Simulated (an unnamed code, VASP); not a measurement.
## Mg2HO2 in VASP and in the unnamed code

```
Mg O H
1.0
     6.58903    0.00000    0.00000
    -3.29452    5.70627    0.00000
     0.00000    0.00000   18.00000
Mg O H
4 4 2
Direct
  0.16667 0.33333 0.22222
  0.16667 0.83333 0.22222
  0.66667 0.33333 0.22222
  0.66667 0.83333 0.22222
  0.33333 0.16667 0.22222
  0.33333 0.66667 0.22222
  0.83333 0.16667 0.22222
  0.83333 0.66667 0.22222
  0.83962 0.83962 0.36667
  0.66038 0.66038 0.36667
```

Alike in both runs: task single point; functional PBE; dispersion D3(BJ); k mesh 6 × 6 × 1; occupations gaussian, width 0.05 eV; no spin polarisation.

```csv
,VASP,unnamed code
version,VASP 6.6.1,unnamed code
potentials or method,"VASP PAW PBE potentials, release 64 (Mg, O, H)","scalar-relativistic, plane waves, PAW"
plane-wave cutoff (eV),520,420
valence electrons in the cell,34,66
```

```tsv
	VASP	unnamed code	unnamed code less VASP
gap on the k mesh at the Fermi level (eV)	3.38	3.38	0.000
least direct gap on the mesh (eV)	3.41	3.41	0.000
rms of the force components (eV/Å)	1.185	1.185	0.0000
```

Atom by atom the forces differ by 0.001 eV/Å (rms over components). VASP's potentials hold 34 valence electrons a cell and the unnamed code's 66, so a difference there can come from the potentials and not from the codes. The unnamed code's warnings: structure snapped to symmetry.

How long it took:

|  | VASP | unnamed code |
| --- | --- | --- |
| wall time | not given | 11 s |
| run on | 1 core | 1 thread |
| processor | virtual AMD Turin | AMD EPYC 9R45 (Zen 5) |
| launch command | `mpirun -np 1 vasp_std > vasp.out` | `dft run input.yaml --threads 1 --pin off --max-ram 3072MiB --backend cpu --events-out ev --progress --plain --runs-dir out` |

Each time is that of a single run on a host shared with other jobs, which can slow it. A run may also have computed things that aren't shown. The unnamed code was a development build. These times show the scale of the cost.
